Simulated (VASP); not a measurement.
# Al (P6_3/mmc) in VASP: settings compared

Aim: see how the results for Al move with the level of theory and the settings. Levels: LDA, r2SCAN+D3(BJ). Tasks: single point.

Program: VASP 6.6.1. These are calculated values, not measurements. Logs are shortened: lines on timing, memory, paths and dates and some standing lists are left out, and cuts for length are marked.

## 1. The cell of the first run

It takes space group P6_3/mmc (No. 194, hexagonal). Conventional cell: a = 2.659 Å, b = 2.659 Å, c = 4.376 Å, α = 90.00°, β = 90.00°, γ = 120.00°. Within 3.5 Å of Al (site symmetry -6m2) lie 12 Al at 2.66 to 2.67 Å.

This isn't the form of Al at room conditions, which is fcc.

## 2. Single point, LDA (13.40 Å³/atom)

Input file INCAR:

```
SYSTEM = Al
PREC = Accurate
ENCUT = 500
EDIFF = 1E-6
ISMEAR = -1
SIGMA = 0.08
LREAL = .False.
LASPH = .True.
NELM = 120
ALGO = Normal
ISIF = 2
LWAVE = .False.
LCHARG = .True.
GGA = CA
LELF = .True.
LVHAR = .True.
NBANDS = 10
GGA_COMPAT = .False.
```

Input file KPOINTS:

```
regular mesh
0
Gamma
  15 15 8
  0 0 0
```

Input file POSCAR:

```
Al
1.0
    2.6591931246      0.0000000000      0.0000000000
   -1.3295965623      2.3029287995      0.0000000000
    0.0000000000      0.0000000000      4.3755788566
Al
2
Direct
    0.3333333333      0.6666666667      0.2500000000
    0.6666666667      0.3333333333      0.7500000000
```

Potentials or basis: VASP PAW LDA potentials, release 64 (Al).

Run with:

```
> cat potpaw_LDA.64/Al/POTCAR > POTCAR
> mpirun -np 1 vasp_std > vasp.out
```

OUTCAR:

```text
SYSTEM = Al
   PREC = Accurate
   ENCUT = 500
   EDIFF = 1E-6
   ISMEAR = -1
   LREAL = .False.
   LASPH = .True.
   NELM = 120
   ISIF = 2
   GGA = CA

 ion  position               nearest neighbor table
   1  0.333  0.667  0.250-   2 2.67   2 2.67   2 2.67   2 2.67   2 2.67   2 2.67
   2  0.667  0.333  0.750-   1 2.67   1 2.67   1 2.67   1 2.67   1 2.67   1 2.67

  LATTYP: Found a hexagonal cell.
 ALAT       =     2.6591931246
 C/A-ratio  =     1.6454535837

  Lattice vectors:

 A1 = (   2.6591931246,   0.0000000000,   0.0000000000)
 A2 = (  -1.3295965623,   2.3029287995,   0.0000000000)
 A3 = (   0.0000000000,   0.0000000000,   4.3755788566)

Analysis of symmetry for initial positions (statically):
=====================================================================
 Subroutine PRICEL returns:
 Original cell was already a primitive cell.

 Routine SETGRP: Setting up the symmetry group for a
 hexagonal supercell.

 Subroutine GETGRP returns: Found 24 space group operations
 (whereof 12 operations were pure point group operations)
 out of a pool of 24 trial point group operations.

The static configuration has the point symmetry D_3d.
 The point group associated with its full space group is D_6h.

Analysis of symmetry for dynamics (positions and initial velocities):
=====================================================================
 Subroutine PRICEL returns:
 Original cell was already a primitive cell.

 Routine SETGRP: Setting up the symmetry group for a
 hexagonal supercell.

 Subroutine GETGRP returns: Found 24 space group operations
 (whereof 12 operations were pure point group operations)
 out of a pool of 24 trial point group operations.

The dynamic configuration has the point symmetry D_3d.
 The point group associated with its full space group is D_6h.

 Subroutine INISYM returns: Found 24 space group operations
 (whereof 12 operations are pure point group operations),
 and found     1 'primitive' translations

----------------------------------------------------------------------------------------

                                     Primitive cell

  volume of cell :      26.7957

  direct lattice vectors                    reciprocal lattice vectors
     2.659193125  0.000000000  0.000000000     0.376053921  0.217114832  0.000000000
    -1.329596562  2.302928800  0.000000000     0.000000000  0.434229665  0.000000000
     0.000000000  0.000000000  4.375578857     0.000000000  0.000000000  0.228541190

  length of vectors
     2.659193125  2.659193125  4.375578857     0.434229665  0.434229665  0.228541190

  position of ions in fractional coordinates (direct lattice)
     0.333333333  0.666666667  0.250000000
     0.666666667  0.333333333  0.750000000

  ion indices of the primitive-cell ions
   primitive index   ion index
                 1           1
                 2           2

----------------------------------------------------------------------------------------

 KPOINTS: regular mesh

Automatic generation of k-mesh.
 Grid dimensions read from file:
 generate k-points for:   15   15    8

 Generating k-lattice:

  Cartesian coordinates                     Fractional coordinates (reciprocal lattice)
     0.025070261  0.014474322  0.000000000     0.066666667  0.000000000  0.000000000
     0.000000000  0.028948644  0.000000000     0.000000000  0.066666667  0.000000000
     0.000000000  0.000000000  0.028567649     0.000000000  0.000000000  0.125000000

  Length of vectors
     0.028948644  0.028948644  0.028567649

  Shift w.r.t. Gamma in fractional coordinates (k-lattice)
     0.000000000  0.000000000  0.000000000

 Subroutine IBZKPT returns following result:
 ===========================================

 Found    135 irreducible k-points:

 Following reciprocal coordinates:
            Coordinates               Weight
  0.000000  0.000000  0.000000      1.000000
  0.066667  0.000000  0.000000      6.000000
  0.133333  0.000000  0.000000      6.000000
  0.200000  0.000000  0.000000      6.000000
  0.266667  0.000000  0.000000      6.000000
  0.333333  0.000000  0.000000      6.000000
[... 16 lines left out ...]
  0.333333  0.200000  0.000000     12.000000
  0.400000  0.200000  0.000000      6.000000
 [... further k-points ...]
   k-points           NKPTS =    135   k-points in BZ     NKDIM =    135   number of bands    NBANDS=     10
   number of dos      NEDOS =    301   number of ions     NIONS =      2
   total plane-waves  NPLWV =  12800
   dimension x,y,z NGX =    20 NGY =   20 NGZ =   32
   dimension x,y,z NGXF=    40 NGYF=   40 NGZF=   64
   ions per type =               2
   NGX,Y,Z   is equivalent  to a cutoff of  12.50, 12.50, 12.16 a.u.
   NGXF,Y,Z  is equivalent  to a cutoff of  25.01, 25.01, 24.32 a.u.
 SYSTEM =  Al
   PREC   = accura    normal or accurate (medium, high low for compatibility)
   ISTART =      0    job   : 0-new  1-cont  2-samecut
   ICHARG =      2    charge: 1-file 2-atom 10-const
   ISPIN  =      1    spin polarized calculation?
   LNONCOLLINEAR =      F non collinear calculations
   LSORBIT =      F    spin-orbit coupling
   LASPH  =      T    aspherical Exc in radial PAW
   ENCUT  =  500.0 eV  36.75 Ry    6.06 a.u.   4.85  4.85  7.98*2*pi/ulx,y,z
   NELM   =    120;   NELMIN=  2; NELMDL= -5     # of ELM steps
   EDIFF  = 0.1E-05   stopping-criterion for ELM
   LREAL  =      F    real-space projection
   EDIFFG = 0.1E-04   stopping-criterion for IOM
   NSW    =      0    number of steps for IOM
   IBRION =     -1    ionic relax: 0-MD 1-quasi-New 2-CG
   NFREE  =      0    steps in history (QN), initial steepest desc. (CG)
   ISIF   =      2    stress and relaxation
   ISYM   =      2    0-nonsym 1-usesym 2-fastsym
   POTIM  = 0.5000    time-step for ionic-motion
   TEBEG  =    0.0;   TEEND  =   0.0 temperature during run
   PSTRESS=    0.0 pullay stress
   NELECT =       6.0000    total number of electrons
   NUPDOWN=      -1.0000    fix difference up-down
   EMIN   =  10.00;   EMAX   =-10.00  energy-range for DOS
   EFERMI =   0.00;   METHOD = LEGACY
   ISMEAR =    -1;   SIGMA  =   0.08  broadening in eV -4-tet -1-fermi 0-gaus
   EFERMI_NEDOS =   21; number of points for ismear=-14 and -15
   IALGO  =     38    algorithm
   IMIX   =      4    mixing-type and parameters
     AMIX     =   0.40;   BMIX     =  1.00
     AMIX_MAG =   1.60;   BMIX_MAG =  1.00
  volume/ion in A,a.u.               =      13.40        90.41
  Fermi-wavevector in a.u.,A,eV,Ry     =   0.994115  1.878605 13.446156  0.988265
  Thomas-Fermi vector in A             =   2.126044
   LORBIT       =      0    0 simple, 1 ext, 2 COOP (PROOUT), +10 PAW based schemes
   GGA     = CA    functional components
   LHFCALC =     F    Hartree Fock is set to
   AEXX    =    0.0000 exact exchange contribution
   IVDW    =     0    specifies the selected vdW correction
   LEPSILON=     F    determine dielectric tensor
   LRPA    =     F    only Hartree local field effects (RPA)
 non-spin polarized calculation
  energy-cutoff  :      500.00
  volume of cell :       26.80
 maximum number of plane-waves:       702
 NGX is ok and might be reduce to    20

 number of electron       6.0000000 magnetization

 Free energy of the ion-electron system (eV)
  ---------------------------------------------------
  ext. energy  EPLUGINS =         0.00000000
  ---------------------------------------------------
  free energy    TOTEN  =        -8.04240477 eV

  energy without entropy =       -8.02745421  energy(sigma->0) =       -8.03492949

 E-fermi :  10.1703     XC(G=0): -11.1389

 val. band max:       10.1642735925   @ k =   0.4667   0.0000   0.0000
 cond. band min:      10.1830322560   @ k =   0.3333   0.2000   0.0000
 fundamental gap:      0.0187586635
 Fermi energy:        10.1702881090

 k-point     1 :       0.0000    0.0000    0.0000
  band No.  band energies     occupation
      1      -2.4813      2.00000
      2       4.6742      2.00000
      3       5.3336      2.00000
      4      22.3517      0.00000
      5      22.3517      0.00000
      6      22.5331      0.00000
      7      22.5331      0.00000
      8      23.1952      0.00000
      9      26.4152      0.00000
     10      26.8426      0.00000

 k-point     2 :       0.0667    0.0000    0.0000
  band No.  band energies     occupation
      1      -2.3578      2.00000
      2       4.7865      2.00000
      3       5.4517      2.00000
      4      19.9990      0.00000
      5      21.0485      0.00000
      6      22.1911      0.00000
      7      23.9878      0.00000
      8      24.1122      0.00000
      9      26.2464      0.00000
     10      26.9733      0.00000

 k-point     3 :       0.1333    0.0000    0.0000
  band No.  band energies     occupation
      1      -1.9881      2.00000
      2       5.1237      2.00000
      3       5.8025      2.00000
      4      17.2075      0.00000
      5      19.8508      0.00000
      6      20.9500      0.00000
      7      23.6314      0.00000
      8      23.9281      0.00000
      9      25.3372      0.00000
     10      25.8660      0.00000

 k-point     4 :       0.2000    0.0000    0.0000
  band No.  band energies     occupation
      1      -1.3749      2.00000
      2       5.6860      2.00000
      3       6.3735      2.00000
      4      14.5080      0.00000
      5      18.8522      0.00000
      6      19.4937      0.00000
      7      20.9419      0.00000
      8      22.5278      0.00000
      9      24.9660      0.00000
     10      25.2650      0.00000
[... 222 lines left out ...]
 k-point    22 :       0.2667    0.2000    0.0000
  band No.  band energies     occupation
      1       1.9965      2.00000
      2       8.3584      2.00000
      3       8.8401      2.00000
      4       9.7702      1.98663
      5      11.4965      0.00000
      6      15.5824      0.00000
      7      16.9705      0.00000
      8      17.6005      0.00000
      9      19.0369      0.00000
     10      25.9291      0.00000

 k-point    23 :       0.3333    0.2000    0.0000
  band No.  band energies     occupation
      1       3.4071      2.00000
      2       6.7947      2.00000
      3       9.7947      1.98188
      4      10.1830      0.92052
      5      11.7749      0.00000
      6      13.6263      0.00000
      7      15.3952      0.00000
      8      17.1831      0.00000
      9      18.6459      0.00000
     10      25.7340      0.00000

 k-point    24 :       0.4000    0.2000    0.0000
  band No.  band energies     occupation
      1       4.9869      2.00000
      2       5.0560      2.00000
      3       9.8411      1.96789
      4      11.4697      0.00000
      5      12.1248      0.00000
      6      12.2333      0.00000
      7      14.5626      0.00000
      8      17.0534      0.00000
      9      18.5245      0.00000
     10      25.6577      0.00000

 [... further k-points ...]

------------------------ aborting loop because EDIFF is reached ----------------------------------------

  FORCE on cell =-STRESS in cart. coord.  units (eV):
  Direction    XX          YY          ZZ          XY          YZ          ZX
  --------------------------------------------------------------------------------------
  -------------------------------------------------------------------------------------
  Total        3.4705125      3.4705125      3.4728184      0.0000000      0.0000000     -0.0000000
  in kB      207.5096438    207.5096438    207.6475198      0.0000000      0.0000000     -0.0000000
  external PRESSURE =     207.5556024 kB  Pullay stress =       0.0000000 kB

 VOLUME and BASIS-vectors are now :
 -----------------------------------------------------------------------------
  energy-cutoff  :      500.00
  volume of cell :       26.80
      direct lattice vectors                 reciprocal lattice vectors
     2.659193125  0.000000000  0.000000000     0.376053921  0.217114832  0.000000000
    -1.329596562  2.302928800  0.000000000     0.000000000  0.434229665  0.000000000
     0.000000000  0.000000000  4.375578857     0.000000000  0.000000000  0.228541190

 POSITION                                       TOTAL-FORCE (eV/Angst)
 -----------------------------------------------------------------------------------
     -0.00000      1.53529      1.09389         0.000000      0.000000      0.000000
      1.32960      0.76764      3.28168        -0.000000     -0.000000      0.000000
 -----------------------------------------------------------------------------------
    total drift:                                0.000000     -0.000000     -0.000000

  FREE ENERGIE OF THE ION-ELECTRON SYSTEM (eV)
  ---------------------------------------------------
  free  energy   TOTEN  =        -8.0424047692 eV

  energy  without entropy=       -8.0274542100  energy(sigma->0) =       -8.03492949
```

Run time: 18 s. Hardware: 1 thread of Intel Xeon (Emerald Rapids), shared host; peak memory 0.14 GiB.

Results:

```
Free energy            : -8.0424 eV
Pressure               : 20.8 GPa
Band gap on the k mesh : zero (bands 3 and 4 overlap by 7.95 eV)
```

Caveat: the cell stands under pressure.

## 3. Single point, LDA (7.18 Å³/atom)

This run uses another cell than the first one, of 7.18 Å³/atom.

INCAR, as its differences from that of step 2:

```diff
@@ -13,3 +13,2 @@
 LCHARG = .True.
-GGA = CA
 LELF = .True.
```

KPOINTS is that of step 2.

Input file POSCAR:

```
Al
1.0
    2.1721308786      0.0000000000      0.0000000000
   -1.0860654393      1.8811205212      0.0000000000
    0.0000000000      0.0000000000      3.5131486179
Al
2
Direct
    0.3333333333      0.6666666667      0.2500000000
    0.6666666667      0.3333333333      0.7500000000
```

Potentials or basis: VASP PAW LDA potentials, release 64 (Al).

Run with:

```
> cat potpaw_LDA.64/Al/POTCAR > POTCAR
> mpirun -np 1 vasp_std > vasp.out
```

Run time: 8.5 s. Hardware: 1 thread of Intel Xeon (Emerald Rapids), shared host; peak memory 0.12 GiB.

It converged, with:

- Free energy: 1.1240 eV
- Pressure: 339.1 GPa
- Band gap on the k mesh: zero (bands 3 and 4 overlap by 10.47 eV)

Stress tensor (GPa, compression positive):
```
339.20   0.00   0.00
  0.00 339.20   0.00
  0.00   0.00 339.05
```

Levels at points of the mesh, in eV from the Fermi level:
```csv
k point,band 1,band 2,band 3,band 4,band 5,band 6,band 7,band 8
"(0.00, 0.00, 0.00)",-17.61,-7.68,-5.44,16.12,16.12,17.55,18.49,18.49
"(0.00, 0.00, 0.50)",-14.71,-14.71,5.80,5.80,17.09,17.09,17.09,17.09
```

Caveat: the cell stands under pressure.

## 4. Single point, LDA (9.57 Å³/atom)

This run uses another cell than the first one, of 9.57 Å³/atom.

Input file INCAR:

```
SYSTEM = Al
  PREC = Accurate
  ENCUT = 500
  EDIFF = 1E-6
  ISMEAR = -1
  SIGMA = 0.08
  LREAL = .FALSE.
  LASPH = .TRUE.
  NELM = 120
  ALGO = Normal
  ISIF = 2
  LWAVE = .FALSE.
  LCHARG = .TRUE.
  GGA = CA
  LELF = .TRUE.
  LVHAR = .TRUE.
  NBANDS = 10
  GGA_COMPAT = .FALSE.
```

Input file KPOINTS:

```
regular mesh
0
G
  15 15 8
  0 0 0
```

Input file POSCAR:

```
Al
1.0
    2.3845229601      0.0000000000      0.0000000000
   -1.1922614800      2.0650574593      0.0000000000
    0.0000000000      0.0000000000      3.8869076372
Al
2
Direct
    0.3333333333      0.6666666667      0.2500000000
    0.6666666667      0.3333333333      0.7500000000
```

Run with:

```
> cat potpaw_LDA.64/Al/POTCAR > POTCAR
> mpirun -np 1 vasp_std > vasp.out
```

Run time: 18 s. Hardware: 1 thread of Intel Xeon 8481C, shared host; peak memory 0.13 GiB.

The run converged. Its results:

| Item | Value |
| --- | --- |
| Free energy | -5.1873 eV |
| Pressure | 122.3 GPa |
| Band gap on the k mesh | zero (bands 3 and 4 overlap by 9.27 eV) |

Stress tensor (GPa, compression positive):
```
122.34   0.00   0.00
  0.00 122.34   0.00
  0.00   0.00 122.12
```

Levels at points of the mesh, in eV from the Fermi level:
```tsv
k point	band 1	band 2	band 3	band 4	band 5	band 6	band 7
(0.00, 0.00, 0.00)	-15.30	-6.80	-5.20	14.17	14.17	15.26	15.48
(0.00, 0.00, 0.50)	-12.90	-12.90	4.71	4.71	15.09	15.09	15.09
```

Caveat: the cell stands under pressure.

(Continued in part 2 of 2.)

The gap in the log of VASP goes by the Fermi energy; the results here count the filled bands.